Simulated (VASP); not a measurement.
Here is a VASP 6.6.1 calculation.

The input INCAR:

```
SYSTEM = Hf
PREC = Accurate ; ENCUT = 400
EDIFF = 1E-6 ; ISMEAR = 1
SIGMA = 0.1 ; LREAL = .False.
LASPH = .True. ; NELM = 120
ALGO = Normal ; ISIF = 2
LWAVE = .False. ; LCHARG = .False.
LDIPOL = .True. ; IDIPOL = 3
DIPOL = 0.5 0.5 0.372 ; GGA = PS
IVDW = 13 ; NBANDS = 22
GGA_COMPAT = .False. ; NELMDL = -8
```

The input KPOINTS:

```
Automatic mesh
0
Gamma
  12 12 1
  0 0 0
```

File POSCAR:

```
Hf
1.0
    3.1543023929      0.0000000000      0.0000000000
   -1.5771511964      2.7317060034      0.0000000000
    0.0000000000      0.0000000000     25.2352403944
Hf
3
Direct
    0.6666666667      0.3333333333      0.2773898679
    0.3333333333      0.6666666667      0.3702776609
    0.6666666667      0.3333333333      0.4688004303
```

Potentials or basis: VASP PAW PBE potentials, release 64 (Hf_pv).

The run is started by

```sh
$ cat potpaw_PBE.64/Hf_pv/POTCAR > POTCAR
$ mpirun -np 1 vasp_std > vasp.out
```

(1) Predict the largest force.

(2) Estimate the band gap on the k mesh.

(3) Predict the dispersion energy per atom.

Answers

(1) 0.540 eV/Å.

(2) zero (bands 15 and 16 overlap by 1.26 eV).

(3) -0.077 eV.

Caveat: the PAW data sets were made with another functional, which shifts forces and pressure a little; spin-orbit coupling is left out, which moves the levels of the heavy elements.

The PBEsol+D4 single point behind this (3 atoms in its input) took 2.8 min (wall time) on one MPI rank of Intel Xeon 8481C. The host was shared, so the time is rough.
